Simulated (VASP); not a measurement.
A run of VASP 6.6.1:

File INCAR:

```
SYSTEM = Ru2C
PREC = Accurate ; ENCUT = 600
EDIFF = 1E-6 ; ISMEAR = 0
SIGMA = 0.2 ; LREAL = .False.
LASPH = .True. ; NELM = 120
ALGO = Normal ; ISIF = 2
LWAVE = .False. ; LCHARG = .True.
GGA = PE ; LELF = .True.
LVHAR = .True. ; NBANDS = 41
GGA_COMPAT = .False.
```

KPOINTS

```
Automatic mesh
0
Gamma
  3 3 5
  0 0 0
```

File POSCAR:

```
Ru2C
1.0
    7.1193619669      0.0000000000      0.0000000000
    0.0000000000      7.1193619669      0.0000000000
    0.0000000000      0.0000000000      2.5851680249
Ru C
4 2
Direct
    0.2456195739      0.0000000000      0.0000000000
    0.7543804261      0.0000000000      0.0000000000
    0.0000000000      0.2456195739      0.0000000000
    0.0000000000      0.7543804261      0.0000000000
    0.0000000000      0.5000000000      0.0000000000
    0.5000000000      0.0000000000      0.0000000000
```

Potentials or basis: VASP PAW PBE potentials, release 64 (Ru_pv, C).

Command:

```console
$ cat potpaw_PBE.64/Ru_pv/POTCAR potpaw_PBE.64/C/POTCAR > POTCAR
$ mpirun -np 1 vasp_std > vasp.out
```

Hardware: 1 thread of Intel Xeon 8481C, on a shared host.

Problem. How long does it take, and how much memory?

Solution. Wall time 2.1 min on 1 thread of Intel Xeon 8481C, with other jobs on the host, peak memory 0.29 GiB. Counts: scf iterations 16, k points 9.
